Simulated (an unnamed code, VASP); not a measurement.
Two plane-wave programs on Zr3SiO8

File INCAR:

```
ALGO = Normal
EDIFF = 1E-7
ENCUT = 520
GGA = PE
ISIF = 2
ISMEAR = 0
LASPH = T
LCHARG = T
LELF = T
LREAL = F
LVHAR = T
LWAVE = F
NBANDS = 56
NELM = 80
PREC = Accurate
SIGMA = 0.1
```

Contents of KPOINTS:

```
k-points
0
Gamma
  2 2 2
```

The input POSCAR:

```
Zr3SiO8
1.0
    6.1127082401      0.0000000000      0.0000000000
    0.0000000000      6.1127082401      0.0000000000
    0.0000000000      0.0000000000      8.7322477439
Zr Si O
3 1 8
Direct
    0.5000000000      0.0000000000      0.2778983734
    1.0000000000      0.5000000000      0.7221016266
    0.5000000000      0.5000000000      1.0000000000
    0.0000000000      0.0000000000      0.5000000000
    0.0000000000      0.7766374607      0.6046498115
    0.5000000000      0.2478812356      0.1381697641
    0.0000000000      0.2233625393      0.6046498115
    0.5000000000      0.7521187644      0.1381697641
    0.2233625393      0.0000000000      0.3953501885
    0.7521187644      0.5000000000      0.8618302359
    0.7766374607      0.0000000000      0.3953501885
    0.2478812356      0.5000000000      0.8618302359
```

Input for the unnamed code:

```yaml
crystal:
  lattice:
    - [6.1127082401, 0.0, 0.0]
    - [0.0, 6.1127082401, 0.0]
    - [0.0, 0.0, 8.7322477439]
  atoms:
    - { symbol: Zr, position: [0.5, 0.0, 0.2778983734] }
    - { symbol: Zr, position: [1.0, 0.5, 0.7221016266] }
    - { symbol: Zr, position: [0.5, 0.5, 1.0] }
    - { symbol: Si, position: [0.0, 0.0, 0.5] }
    - { symbol: O, position: [0.0, 0.7766374607, 0.6046498115] }
    - { symbol: O, position: [0.5, 0.2478812356, 0.1381697641] }
    - { symbol: O, position: [0.0, 0.2233625393, 0.6046498115] }
    - { symbol: O, position: [0.5, 0.7521187644, 0.1381697641] }
    - { symbol: O, position: [0.2233625393, 0.0, 0.3953501885] }
    - { symbol: O, position: [0.7521187644, 0.5, 0.8618302359] }
    - { symbol: O, position: [0.7766374607, 0.0, 0.3953501885] }
    - { symbol: O, position: [0.2478812356, 0.5, 0.8618302359] }
basis:
  ecutwfc: 420
kpoints:
  mp_grid: { grid: [2, 2, 2] }
hamiltonian:
  xc: pbe
scf:
  occupations: { method: gaussian, width: 0.1 }
  lower_state_search: "off"
output:
  forces: true
  stress: true
  eigenvalues: true
```

Alike in both runs: task single point; functional PBE; k mesh 2 × 2 × 2; occupations gaussian, width 0.1 eV; no spin polarisation.

|  | VASP | unnamed code |
| --- | --- | --- |
| version | VASP 6.6.1 | unnamed code |
| potentials or method | VASP PAW PBE potentials, release 64 (Zr_sv, Si, O) | scalar-relativistic, plane waves, PAW |
| plane-wave cutoff (eV) | 520 | 420 |
| valence electrons in the cell | 88 | 88 |

|  | VASP | unnamed code | unnamed code less VASP |
| --- | --- | --- | --- |
| gap on the k mesh at the Fermi level (eV) | 4.53 | 4.53 | +0.003 |
| least direct gap on the mesh (eV) | 4.53 | 4.53 | +0.003 |
| pressure (GPa) | 0.2 | 0.0 | -0.16 |
| rms of the force components (eV/Å) | 0.010 | 0.003 | -0.0069 |

Atom by atom the forces differ by 0.009 eV/Å (rms over components).

The k mesh is coarse, so the values compare programs but aren't converged.

Run times:

|  | unnamed code | VASP |
| --- | --- | --- |
| wall time | 3.1 s | not given |
| run on | 1 thread | 1 core |
| processor | AMD EPYC 9R45 (Zen 5) | Intel Xeon Platinum 8488C (Sapphire Rapids) |
| launch command | `dft run input.yaml --threads 1 --pin off --max-ram 2560MiB --backend cpu --events-out ev --progress --plain --runs-dir out` | `mpirun -np 1 vasp_std > vasp.out` |

Each run was timed once on a host shared with other jobs, which can slow it. A time includes anything else that the run computed. The unnamed code was a development build. These times show the scale of the cost.
